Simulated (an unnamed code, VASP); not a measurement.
One calculation of SiO2, two programs

```
Si O
1.0
     4.04653    0.00000    0.00000
     0.00000    4.99935    0.00000
     0.00000    0.00000    4.46237
Si O
4 8
Direct
  0.50000 0.34773 0.75000
  0.00000 0.15227 0.25000
  0.50000 0.65227 0.25000
  0.00000 0.84773 0.75000
  0.26822 0.61716 0.58042
  0.76822 0.88284 0.41958
  0.23178 0.88284 0.08042
  0.73178 0.61716 0.91958
  0.26822 0.38284 0.08042
  0.76822 0.11716 0.91958
  0.23178 0.11716 0.58042
  0.73178 0.38284 0.41958
```

Alike in both runs: functional LDA; k mesh 6 × 4 × 4; occupations gaussian, width 0.1 eV; no spin polarisation.

The unnamed code relaxed the structure, and its values are those at the end. VASP's run is a single point on that final structure, the one shown.

```csv
,VASP,unnamed code
version,VASP 6.6.1,unnamed code
potentials or method,"VASP PAW LDA potentials, release 64 (Si, O)","scalar-relativistic, plane waves, PAW"
plane-wave cutoff (eV),600,420
valence electrons in the cell,64,64
```

The unnamed code gave:

```
gap on the k mesh at the Fermi level (eV) : 6.09
least direct gap on the mesh (eV)         : 6.09
pressure (GPa)                            : 0.0
rms of the force components (eV/Å)        : 0.002
```

Which values does VASP return?

gap on the k mesh at the Fermi level (eV): 6.10; least direct gap on the mesh (eV): 6.10; pressure (GPa): 0.6; rms of the force components (eV/Å): 0.014.

LDA's correlation is that of Perdew and Zunger in VASP and of Perdew and Wang (1992) in the unnamed code.

Run times:

- unnamed code: 27 s of wall time on 2 threads of an Arm Neoverse V2, started by `dft run input.yaml --threads 2 --pin off --max-ram 5120MiB --backend cpu --events-out ev --progress --plain --runs-dir out`.

Each time is that of a single run on a shared host, so it is rough. The unnamed code's time covers its whole relaxation, of 7 steps. The unnamed code was a development build. These times show the scale of the cost.
